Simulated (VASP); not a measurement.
A run of VASP 6.6.1 is set up as follows.

File INCAR:

```
SYSTEM = Si4Mo
PREC = Accurate
ENCUT = 500
EDIFF = 1E-7
ISMEAR = 0
SIGMA = 0.2
LREAL = .False.
LASPH = .True.
NELM = 120
ALGO = Normal
ISIF = 3
LWAVE = .False.
LCHARG = .False.
GGA = PE
IBRION = 2
NSW = 36
EDIFFG = -0.08
GGA_COMPAT = .False.
NELMIN = 4
```

File KPOINTS:

```
regular mesh
0
Gamma
  4 4 4
  0 0 0
```

POSCAR

```
Si4Mo
1.0
    4.2566869200      0.0000000000      0.0000000000
    0.0000000000      4.2566869200      0.0000000000
    0.0000000000      0.0000000000      4.2566869200
Si Mo
4 1
Direct
    0.5000000000      0.0000000000      0.0000000000
    0.0000000000      0.5000000000      0.0000000000
    0.0000000000      0.0000000000      0.5000000000
    0.5000000000      0.5000000000      0.5000000000
    0.0000000000      0.0000000000      0.0000000000
```

Potentials or basis: VASP PAW PBE potentials, release 64 (Si, Mo_sv).

Run with:

```sh
$ cat potpaw_PBE.64/Si/POTCAR potpaw_PBE.64/Mo_sv/POTCAR > POTCAR
$ mpirun -np 1 vasp_std > vasp.out
```

Problem. Predict the relaxed cell.

Solution. a = 4.748 Å, b = 4.748 Å, c = 4.748 Å, α = 90.00°, β = 90.00°, γ = 90.00°.

Problem. What does it give for the space group after relaxing (to 0.1 Å)?

Solution. Pm-3m (No. 221).

Problem. Predict the relaxed volume.

Solution. 21.41 Å³/atom.

Problem. Estimate the band gap on the k mesh.

Solution. Zero (bands 15 and 16 overlap by 1.78 eV).

The path:
```
step  energy change (eV)  largest force (eV/Å)  pressure (GPa)  volume (Å³)
   1              0.0000                0.0000           44.03        77.13
   2             -1.9486                0.0000          -11.85       134.78
   3             -3.2258                0.0000           -0.26       107.06
```

Caveat: the k points lie up to 0.33 Å⁻¹ apart in the final cell, too coarse for converged energies and pressures of a metal; the volume moved by over 15 % at a fixed basis, so the end points are rough.

Timing: the PBE cell relaxation behind this (5 atoms in its input) needed 67 s (wall time) on one MPI rank of Intel Xeon 8481C. The host was shared with other jobs.
